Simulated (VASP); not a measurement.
Input of a VASP 6.6.1 run:

POSCAR

```
SrTe
1.0
    0.0367516738      3.7615834754      3.7615834754
    3.7615834754      0.0367516738      3.7615834754
    3.7615834754      3.7615834754      0.0367516738
Sr Te
1 1
Direct
    0.0010555749      0.0010555749      0.0010555749
    0.2489444251      0.2489444251      0.2489444251
```

Contents of INCAR.step1:

```
SYSTEM = SrTe
  PREC = Accurate
  ENCUT = 520
  ISMEAR = 0
  SIGMA = 0.01
  LREAL = .FALSE.
  LASPH = .TRUE.
  NELM = 100
  NBANDS = 15
  GGA = PE
  ALGO = Normal
  EDIFF = 1E-4
  LWAVE = .TRUE.
  LCHARG = .FALSE.
```

File INCAR.step2:

```
SYSTEM = SrTe
  PREC = Accurate
  ENCUT = 520
  EDIFF = 1E-6
  ISMEAR = 0
  SIGMA = 0.01
  LREAL = .FALSE.
  LASPH = .TRUE.
  NELM = 100
  ALGO = Normal
  ISIF = 2
  LWAVE = .FALSE.
  LCHARG = .FALSE.
  METAGGA = R2SCAN
  LMIXTAU = .TRUE.
  NBANDS = 15
  ISTART = 1
```

The input KPOINTS:

```
regular mesh
0
G
  6 6 6
  0 0 0
```

Potentials or basis: VASP PAW PBE potentials, release 64 (Sr_sv, Te).

The run is started by

```sh
$ cat potpaw_PBE.64/Sr_sv/POTCAR potpaw_PBE.64/Te/POTCAR > POTCAR
$ cp INCAR.step1 INCAR
$ mpirun -np 1 vasp_std > vasp.out
$ cp INCAR.step2 INCAR
$ mpirun -np 1 vasp_std > vasp.out
```

(1) Predict the band gap on the k mesh.

(2) Predict the pressure.

Results:

(1) 3.18 eV, indirect (least direct gap 3.30 eV).

(2) -0.3 GPa.

Caveat: the cell differs from its parent crystal (strain along [111] +1.5%); the PAW data sets were made with another functional, which shifts forces and pressure a little; spin-orbit coupling is left out, which moves the levels of the heavy elements.

Timing: the r2SCAN single point behind this (2 atoms in its input) took 2 min on one MPI rank of Intel Xeon Platinum 8488C (Sapphire Rapids). The host was shared with other jobs.
